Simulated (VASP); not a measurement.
# Al2C: single point with PBE

Crystal: Al2C.

```
Al C
1.0
     0.00000    2.40230    2.40230
     2.40230    0.00000    2.40230
     2.40230    2.40230    0.00000
Al C
2 1
Direct
  0.25000 0.25000 0.25000
  0.00000 0.00000 0.00000
  0.50000 0.50000 0.50000
```

The cell was generated, and may not be a known phase.

| Quantity | Value |
| --- | --- |
| Program | VASP 6.6.1 |
| Task | single point |
| Functional | PBE |
| Potentials or basis | VASP PAW PBE potentials, release 64 (Al, C) |
| Cutoff | 600 eV |
| k mesh | 6 × 6 × 6 |
| Occupations | gaussian, width 0.1 eV |
| Spin | no spin polarisation |
| Dipole correction | no |
| Further INCAR settings | ALGO = Normal; EDIFF = 1e-06; NBANDS = 12 |

```yaml
Pressure: 102.6 GPa
Band_gap_on_the_k_mesh: zero (bands 5 and 6 overlap by 1.58 eV)
```

Levels at points of the mesh, in eV from the Fermi level:
| k point | band 2 | band 3 | band 4 | band 5 | band 6 | band 7 | band 8 | band 9 |
| --- | --- | --- | --- | --- | --- | --- | --- | --- |
| (0.00, 0.00, 0.00) | -3.98 | -3.98 | -3.98 | -1.09 | 1.43 | 1.43 | 1.43 | 6.10 |
| (0.50, 0.00, 0.00) | -11.67 | -4.71 | -4.71 | -0.75 | 0.02 | 0.02 | 3.21 | 7.57 |
| (0.50, 0.50, 0.00) | -10.48 | -6.79 | -6.79 | -4.99 | -1.10 | 5.74 | 5.74 | 6.83 |

It took 5.6 s on 1 thread of Intel Xeon 8481C, with other jobs on the host, peak memory 0.15 GiB.

Caveat: the k points lie up to 0.38 Å⁻¹ apart, too coarse for converged energies and pressures of a metal.
